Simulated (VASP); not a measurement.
**La2VO4: single point with r2SCAN+U**

La2VO4:

```
La V O
1.0
     0.00000    3.97108    0.00000
     3.97108    0.00000    0.00000
     1.98554    1.98554   -6.49705
La V O
2 1 4
Cartesian
  1.9855 1.9855 -1.7867
  3.9711 3.9711 -4.7104
  0.0000 0.0000 0.0000
  0.0000 1.9855 0.0000
  1.9855 0.0000 0.0000
  1.9855 1.9855 -4.1620
  3.9711 3.9711 -2.3350
```

```json
{
 "Program": "VASP 6.6.1",
 "Task": "single point",
 "Functional": "r2SCAN",
 "Potentials or basis": "VASP PAW PBE potentials, release 64 (La, V_sv, O)",
 "Cutoff": "520 eV",
 "k mesh": "5 × 5 × 5",
 "Occupations": "fermi-dirac, width 0.1 eV",
 "Spin": "no spin polarisation",
 "Hubbard terms": "La f U = 4.0 eV",
 "Dipole correction": "no",
 "Charge": "2",
 "Further INCAR settings": "ALGO = Normal; EDIFF = 1e-07; NBANDS = 38; NELECT = 57.0"
}
```

```yaml
Largest_force: 2.887 eV/Å
```

Forces in eV/Å, atoms in the order of the input:
```
La   0.000  0.000 -2.502
La   0.000  0.000  2.502
V    0.000  0.000  0.000
O    0.000  0.000  0.000
O    0.000  0.000  0.000
O    0.000  0.000 -2.887
O    0.000  0.000  2.887
```

Levels at points of the mesh, in eV from the Fermi level:
```csv
k point,band 25,band 26,band 27,band 28,band 29,band 30,band 31,band 32
"(0.00, 0.00, 0.00)",-1.97,-1.33,-1.25,-1.25,-0.74,-0.27,-0.27,1.17
```

Eigenvalues of the final occupation matrices:
```csv
site,spin,trace,eigenvalues
site 1 f,1,0.05,0.00 0.00 0.00 0.01 0.01 0.01 0.01
site 1 f,2,0.05,0.00 0.00 0.00 0.01 0.01 0.01 0.01
site 2 f,1,0.05,0.00 0.00 0.00 0.01 0.01 0.01 0.01
site 2 f,2,0.05,0.00 0.00 0.00 0.01 0.01 0.01 0.01
```

Wall time 9.1 min on 1 thread of Intel(R) Xeon(R) Platinum 8488C (Sapphire Rapids), on a shared host, peak memory 0.26 GiB.

Caveat: the cell carries a net charge on a neutralising background, which shifts energy and pressure; the cell is charged against a uniform background, so pressure and absolute levels hang on convention; the PAW data sets were made with another functional, which shifts forces and pressure a little; spin-orbit coupling is left out, which moves the levels of the heavy elements; an odd number of electrons without spin polarisation forces a metal; a magnetic or distorted state may lie lower; the run has no spin polarisation; U without spin polarisation on a metal has little footing.
